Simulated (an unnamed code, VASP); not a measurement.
## One calculation of PbI2, two programs

Contents of POSCAR:

```
PbI2
1.0
    4.5657260523      0.0000000000      0.0000000000
   -2.2828630262      3.9540347480      0.0000000000
    0.0000000000      0.0000000000      7.0410821077
Pb I
1 2
Direct
    0.0000000000      0.0000000000      0.0000000000
    0.3333333333      0.6666666667      0.2667794128
    0.6666666667      0.3333333333      0.7332205872
```

The input INCAR.step1:

```
  PREC = Accurate
  ENCUT = 400
  EDIFF = 1E-5
  ISMEAR = 0
  SIGMA = 0.01
  LREAL = False
  LASPH = True
  NELM = 120
  ALGO = Normal
  ISIF = 2
  LWAVE = True
  LCHARG = False
  NBANDS = 21
  GGA = PE
  GGA_COMPAT = False
```

File INCAR.step2:

```
  PREC = Accurate
  ENCUT = 400
  EDIFF = 1E-6
  ISMEAR = 0
  SIGMA = 0.01
  LREAL = False
  LASPH = True
  NELM = 120
  ALGO = Normal
  ISIF = 2
  LWAVE = False
  LCHARG = False
  GGA = PE
  LHFCALC = True
  HFSCREEN = 0.2079
  PRECFOCK = Normal
  NBANDS = 21
  ISTART = 1
  GGA_COMPAT = False
```

The input KPOINTS:

```
regular mesh
0
Gamma
  6 6 2
```

Input for the unnamed code:

```yaml
crystal:
  lattice:
    - [4.5657260523, 0.0, 0.0]
    - [-2.2828630262, 3.954034748, 0.0]
    - [0.0, 0.0, 7.0410821077]
  atoms:
    - { symbol: Pb, position: [0.0, 0.0, 0.0] }
    - { symbol: I, position: [0.3333333333, 0.6666666667, 0.2667794128] }
    - { symbol: I, position: [0.6666666667, 0.3333333333, 0.7332205872] }
kpoints:
  mp_grid: { grid: [6, 6, 2] }
  band_path:
    path:
      - [0.0, 0.0, 0.0]
      - [0.5, 0.0, 0.0]
      - [0.3333333333, 0.3333333333, 0.0]
      - [0.0, 0.0, 0.5]
      - [0.5, 0.0, 0.5]
      - [0.3333333333, 0.3333333333, 0.5]
    npoints: 1
hamiltonian:
  xc: hse06
scf:
  occupations: { method: fixed }
  n_extra_bands: 4
output:
  forces: true
  stress: true
  eigenvalues: true
```

Alike in both runs: task single point; functional HSE06; k mesh 6 × 6 × 2; no spin polarisation.

|  | VASP | unnamed code |
| --- | --- | --- |
| version | VASP 6.6.1 | unnamed code |
| potentials or method | VASP PAW PBE potentials, release 64 (Pb_d, I) | plane waves, PAW |
| plane-wave cutoff (eV) | 400 | 420 |
| occupations | gaussian, width 0.01 eV | fixed |
| valence electrons in the cell | 28 | 48 |

The unnamed code gave:

| Item | Value |
| --- | --- |
| gap on the k mesh at the Fermi level (eV) | 2.93 |
| pressure (GPa) | 0.7 |
| traceless stress, the component that is largest in VASP (GPa) | -0.08 |
| rms of the force components (eV/Å) | 0.035 |

Q: What did VASP give for the same quantities?

A: gap on the k mesh at the Fermi level (eV): 2.93; pressure (GPa): 0.7; traceless stress, the component that is largest in VASP (GPa): -0.09; rms of the force components (eV/Å): 0.036.

Atom by atom the forces differ by 0.002 eV/Å (rms over components). VASP's potentials hold 28 valence electrons a cell and the unnamed code's 48, so a difference there can come from the potentials and not from the codes. The unnamed code's warnings: stress exchange threshold loose, stress scf threshold loose.

The k mesh is coarse, so the values compare programs but aren't converged. Neither program's run includes spin-orbit coupling.

Time and hardware:

- unnamed code: 54 s of wall time on 4 threads of an Arm Neoverse V2, started by `dft run input.yaml --threads 4 --pin off --max-ram 3686MiB --backend cpu --events-out ev --progress --plain --runs-dir out`.

Each run was timed once on a host shared with other jobs, which can slow it. A time includes anything else that the run computed. The unnamed code was a development build. These times show the scale of the cost.
